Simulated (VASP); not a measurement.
# Sc (I4/mmm) in VASP: single point with PBE+D3(BJ)+U

Aim: the single point of Sc with PBE+D3(BJ)+U.

All numbers are computed with VASP 6.6.1; they aren't measurements. Logs are shortened: lines on timing, memory, paths and dates and some standing lists are left out, and cuts for length are marked.

**1. The cell of the first run**

It takes space group I4/mmm (No. 139, tetragonal). The conventional cell has a = 3.834 Å, b = 3.834 Å, c = 3.435 Å, α = 90.00°, β = 90.00°, γ = 90.00°. Sc (site symmetry 4/mmm) has 14 Sc at 3.21 to 3.83 Å within 4.2 Å.

**2. Single point, PBE+D3(BJ)+U**

INCAR reads:

```
  PREC = Accurate
  ENCUT = 500
  EDIFF = 1E-6
  ISMEAR = -5
  SIGMA = 0.05
  LREAL = F
  LASPH = T
  NELM = 200
  ALGO = Normal
  ISIF = 2
  LWAVE = F
  LCHARG = T
  LMAXMIX = 4
  LDAU = T
  LDAUTYPE = 2
  LDAUL = 2
  LDAUU = 3
  LDAUJ = 0
  LDAUPRINT = 1
  GGA = PE
  IVDW = 12
  LELF = T
  LVHAR = T
  NBANDS = 12
  GGA_COMPAT = F
```

KPOINTS reads:

```
Automatic mesh
0
Gamma
  10 10 10
```

POSCAR reads:

```
Sc
1.0
   -1.9172054850      1.9172054850      1.7176030000
    1.9172054850     -1.9172054850      1.7176030000
    1.9172054850      1.9172054850     -1.7176030000
Sc
1
Direct
    0.0000000000      0.0000000000      0.0000000000
```

Potentials or basis: VASP PAW PBE potentials, release 64 (Sc_sv).

Run with:

```console
$ cat potpaw_PBE.64/Sc_sv/POTCAR > POTCAR
$ mpirun -np 1 vasp_std > vasp.out
```

OUTCAR:

```text
PREC = Accurate
   ENCUT = 500
   EDIFF = 1E-6
   ISMEAR = -5
   LREAL = F
   LASPH = T
   NELM = 200
   ISIF = 2
   GGA = PE
   IVDW = 12
 IVDW          = 12

 ion  position               nearest neighbor table
   1  0.000  0.000  0.000-

  LATTYP: Found a body centered tetragonal cell.
 ALAT       =     3.8344109700
 C/A-ratio  =     0.8958888410

  Lattice vectors:

 A1 = (  -1.9172054850,   1.9172054850,   1.7176030000)
 A2 = (   1.9172054850,  -1.9172054850,   1.7176030000)
 A3 = (   1.9172054850,   1.9172054850,  -1.7176030000)

Analysis of symmetry for initial positions (statically):
=====================================================================
 Subroutine PRICEL returns:
 Original cell was already a primitive cell.

 Routine SETGRP: Setting up the symmetry group for a
 body centered tetragonal supercell.

 Subroutine GETGRP returns: Found 16 space group operations
 (whereof 16 operations were pure point group operations)
 out of a pool of 16 trial point group operations.

The static configuration has the point symmetry D_4h.

Analysis of symmetry for dynamics (positions and initial velocities):
=====================================================================
 Subroutine PRICEL returns:
 Original cell was already a primitive cell.

 Routine SETGRP: Setting up the symmetry group for a
 body centered tetragonal supercell.

 Subroutine GETGRP returns: Found 16 space group operations
 (whereof 16 operations were pure point group operations)
 out of a pool of 16 trial point group operations.

The dynamic configuration has the point symmetry D_4h.

 Subroutine INISYM returns: Found 16 space group operations
 (whereof 16 operations are pure point group operations),
 and found     1 'primitive' translations

----------------------------------------------------------------------------------------

                                     Primitive cell

  volume of cell :      25.2534

  direct lattice vectors                    reciprocal lattice vectors
    -1.917205485  1.917205485  1.717603000     0.000000000  0.260796249  0.291103357
     1.917205485 -1.917205485  1.717603000     0.260796249  0.000000000  0.291103357
     1.917205485  1.917205485 -1.717603000     0.260796249  0.260796249  0.000000000

  length of vectors
     3.209597141  3.209597141  3.209597141     0.390839927  0.390839927  0.368821593

  position of ions in fractional coordinates (direct lattice)
     0.000000000  0.000000000  0.000000000

  ion indices of the primitive-cell ions
   primitive index   ion index
                 1           1

----------------------------------------------------------------------------------------

 KPOINTS: Automatic mesh

Automatic generation of k-mesh.
 Grid dimensions read from file:
 generate k-points for:   10   10   10

 Generating k-lattice:

  Cartesian coordinates                     Fractional coordinates (reciprocal lattice)
     0.000000000  0.026079625  0.029110336     0.100000000  0.000000000  0.000000000
     0.026079625  0.000000000  0.029110336     0.000000000  0.100000000  0.000000000
     0.026079625  0.026079625  0.000000000     0.000000000  0.000000000  0.100000000

  Length of vectors
     0.039083993  0.039083993  0.036882159

  Shift w.r.t. Gamma in fractional coordinates (k-lattice)
     0.000000000  0.000000000  0.000000000

 TETIRR: Found   2349 inequivalent tetrahedra from     6000

 Subroutine IBZKPT returns following result:
[... 43 lines left out ...]
   ISPIN  =      1    spin polarized calculation?
   LNONCOLLINEAR =      F non collinear calculations
   LSORBIT =      F    spin-orbit coupling
   LASPH  =      T    aspherical Exc in radial PAW
   ENCUT  =  500.0 eV  36.75 Ry    6.06 a.u.   5.85  5.85  5.85*2*pi/ulx,y,z
   NELM   =    200;   NELMIN=  2; NELMDL= -5     # of ELM steps
   EDIFF  = 0.1E-05   stopping-criterion for ELM
   LREAL  =      F    real-space projection
   EDIFFG = 0.1E-04   stopping-criterion for IOM
   NSW    =      0    number of steps for IOM
   IBRION =     -1    ionic relax: 0-MD 1-quasi-New 2-CG
   NFREE  =      0    steps in history (QN), initial steepest desc. (CG)
   ISIF   =      2    stress and relaxation
   ISYM   =      2    0-nonsym 1-usesym 2-fastsym
   POTIM  = 0.5000    time-step for ionic-motion
   TEBEG  =    0.0;   TEEND  =   0.0 temperature during run
   PSTRESS=    0.0 pullay stress
   NELECT =      11.0000    total number of electrons
   NUPDOWN=      -1.0000    fix difference up-down
   EMIN   =  10.00;   EMAX   =-10.00  energy-range for DOS
   EFERMI =   0.00;   METHOD = LEGACY
   ISMEAR =    -5;   SIGMA  =   0.05  broadening in eV -4-tet -1-fermi 0-gaus
   EFERMI_NEDOS =   21; number of points for ismear=-14 and -15
   IALGO  =     38    algorithm
   IMIX   =      4    mixing-type and parameters
     AMIX     =   0.40;   BMIX     =  1.00
     AMIX_MAG =   1.60;   BMIX_MAG =  1.00
  volume/ion in A,a.u.               =      25.25       170.42
  Fermi-wavevector in a.u.,A,eV,Ry     =   1.240983  2.345117 20.953486  1.540038
  Thomas-Fermi vector in A             =   2.375400
   LORBIT       =      0    0 simple, 1 ext, 2 COOP (PROOUT), +10 PAW based schemes
 LDA+U is selected, type is set to LDAUTYPE =  2
   angular momentum for each species LDAUL =     2
   U (eV)           for each species LDAUU =   3.0
   J (eV)           for each species LDAUJ =   0.0
   GGA     = PE    functional components
   LHFCALC =     F    Hartree Fock is set to
   AEXX    =    0.0000 exact exchange contribution
   IVDW    =    12    specifies the selected vdW correction
   LEPSILON=     F    determine dielectric tensor
   LRPA    =     F    only Hartree local field effects (RPA)
 non-spin polarized calculation
 Fermi weights with tetrahedron method with Bloechl corrections
  energy-cutoff  :      500.00
  volume of cell :       25.25
 maximum number of plane-waves:       651
   NGX = 11   NGY = 11   NGZ = 11

atom =   1  type =  1  l = 2

 onsite density matrix

spin component  1

  0.0521 -0.0000  0.0000 -0.0000  0.0000
 -0.0000  0.0567  0.0000  0.0000  0.0000
  0.0000  0.0000  0.1247 -0.0000 -0.0000
 -0.0000  0.0000 -0.0000  0.0567  0.0000
  0.0000  0.0000 -0.0000  0.0000  0.1031

spin component  2

  0.0521 -0.0000  0.0000 -0.0000  0.0000
 -0.0000  0.0567  0.0000  0.0000  0.0000
  0.0000  0.0000  0.1247 -0.0000 -0.0000
 -0.0000  0.0000 -0.0000  0.0567  0.0000
  0.0000  0.0000 -0.0000  0.0000  0.1031

 occupancies and eigenvectors

  o =  0.0521  v =  1.0000  0.0000  0.0000  0.0000  0.0000  0.0000  0.0000  0.0000  0.0000  0.0000      0.0000  0.0000  0.0000  0.0000  0.0000  0.0000  0.0000  0.0000  0.0000  0.0000
  o =  0.0521  v =  0.0000  0.0000  0.0000  0.0000  0.0000  1.0000  0.0000  0.0000  0.0000  0.0000      0.0000  0.0000  0.0000  0.0000  0.0000  0.0000  0.0000  0.0000  0.0000  0.0000
  o =  0.0567  v =  0.0000 -0.0700  0.0000  0.9975  0.0000  0.0000  0.0000  0.0000  0.0000  0.0000      0.0000  0.0000  0.0000  0.0000  0.0000  0.0000  0.0000  0.0000  0.0000  0.0000
  o =  0.0567  v =  0.0000  0.0000  0.0000  0.0000  0.0000  0.0000 -0.0700  0.0000  0.9975  0.0000      0.0000  0.0000  0.0000  0.0000  0.0000  0.0000  0.0000  0.0000  0.0000  0.0000
  o =  0.0567  v =  0.0000 -0.9975 -0.0000 -0.0700  0.0000  0.0000  0.0000  0.0000  0.0000  0.0000      0.0000  0.0000  0.0000  0.0000  0.0000  0.0000  0.0000  0.0000  0.0000  0.0000
  o =  0.0567  v =  0.0000  0.0000  0.0000  0.0000  0.0000  0.0000 -0.9975 -0.0000 -0.0700  0.0000      0.0000  0.0000  0.0000  0.0000  0.0000  0.0000  0.0000  0.0000  0.0000  0.0000
  o =  0.1031  v =  0.0000  0.0000  0.0000  0.0000  0.0000  0.0000 -0.0000 -0.0000 -0.0000 -1.0000      0.0000  0.0000  0.0000  0.0000  0.0000  0.0000  0.0000  0.0000  0.0000  0.0000
  o =  0.1031  v =  0.0000 -0.0000 -0.0000 -0.0000 -1.0000  0.0000  0.0000  0.0000  0.0000  0.0000      0.0000  0.0000  0.0000  0.0000  0.0000  0.0000  0.0000  0.0000  0.0000  0.0000
  o =  0.1247  v =  0.0000  0.0000  0.0000  0.0000  0.0000  0.0000 -0.0000  1.0000 -0.0000 -0.0000      0.0000  0.0000  0.0000  0.0000  0.0000  0.0000  0.0000  0.0000  0.0000  0.0000
  o =  0.1247  v =  0.0000 -0.0000  1.0000 -0.0000 -0.0000  0.0000  0.0000  0.0000  0.0000  0.0000      0.0000  0.0000  0.0000  0.0000  0.0000  0.0000  0.0000  0.0000  0.0000  0.0000

 number of electron      11.0000004 magnetization

 Free energy of the ion-electron system (eV)
  ---------------------------------------------------
  ext. energy  EPLUGINS =         0.00000000
  ---------------------------------------------------
  free energy    TOTEN  =        -4.94196021 eV

  energy without entropy =       -4.94196021  energy(sigma->0) =       -4.94196021

 E-fermi :   4.0797     XC(G=0):  -9.8514

 val. band max:        4.0955040598   @ k =  -0.3000   0.3000   0.3000
 cond. band min:       4.0774145512   @ k =   0.3000   0.2000   0.2000
 fundamental gap:     -0.0180895086
 Fermi energy:         4.0797453141

 k-point     1 :       0.0000    0.0000    0.0000
  band No.  band energies     occupation
      1     -46.5595      2.00000
      2     -24.9611      2.00000
      3     -24.9611      2.00000
      4     -24.9129      2.00000
      5      -1.5626      2.00000
      6       5.4158      0.00000
      7       6.1290      0.00000
      8       6.1290      0.00000
      9       6.5914      0.00000
     10       7.4203      0.00000
     11      17.0631      0.00000
     12      17.0631      0.00000
[... 331 lines left out ...]
 k-point    24 :       0.4000    0.3000   -0.0000
  band No.  band energies     occupation
      1     -46.4987      2.00000
      2     -25.2182      2.00000
      3     -25.1386      2.00000
      4     -24.9895      2.00000
      5       3.1799      2.00000
      6       3.8275      2.06667
      7       4.2437     -0.01430
      8       7.1059      0.00000
      9       7.2700      0.00000
     10       9.5972      0.00000
     11      10.5403      0.00000
     12      11.6259      0.00000

 [... further k-points ...]

------------------------ aborting loop because EDIFF is reached ----------------------------------------

 Edisp (eV)   -0.37833

 E8    (eV) :    -0.1834

  FORCE on cell =-STRESS in cart. coord.  units (eV):
  Direction    XX          YY          ZZ          XY          YZ          ZX
  --------------------------------------------------------------------------------------
  -------------------------------------------------------------------------------------
  Total       0.05151     0.05151     0.67385     0.00000     0.00000     0.00000
  in kB       3.26809     3.26809    42.75192     0.00000     0.00000     0.00000
  external pressure =       16.43 kB  Pullay stress =        0.00 kB

 VOLUME and BASIS-vectors are now :
 -----------------------------------------------------------------------------
  energy-cutoff  :      500.00
  volume of cell :       25.25
      direct lattice vectors                 reciprocal lattice vectors
    -1.917205485  1.917205485  1.717603000     0.000000000  0.260796249  0.291103357
     1.917205485 -1.917205485  1.717603000     0.260796249  0.000000000  0.291103357
     1.917205485  1.917205485 -1.717603000     0.260796249  0.260796249  0.000000000

 POSITION                                       TOTAL-FORCE (eV/Angst)
 -----------------------------------------------------------------------------------
      0.00000      0.00000      0.00000         0.000000      0.000000      0.000000
 -----------------------------------------------------------------------------------
    total drift:                                0.000000     -0.000000      0.000000

  FREE ENERGIE OF THE ION-ELECTRON SYSTEM (eV)
  ---------------------------------------------------
  free  energy   TOTEN  =        -5.3202932289 eV

  energy  without entropy=       -5.3202932289  energy(sigma->0) =       -5.32029323
```

Run time: 22 s. Hardware: 1 thread of AMD EPYC 7R13 (Zen 3), shared host; peak memory 0.14 GiB.

What came out:

| Item | Value |
| --- | --- |
| Free energy | -5.3203 eV |
| Pressure | 1.6 GPa |
| Band gap on the k mesh | zero (an odd number of electrons rules out a gap without spin polarisation) |
| Dispersion energy per atom | -0.378 eV |

Eigenvalues of the final occupation matrices:
```csv
site,spin,trace,eigenvalues
site 1 d,1,0.39,0.05 0.06 0.06 0.10 0.12
site 1 d,2,0.39,0.05 0.06 0.06 0.10 0.12
```

Caveat: U without spin polarisation on a metal has little footing; the U is typed as a test and isn't derived for this compound; tetrahedron occupations give inexact forces and stress in metals.
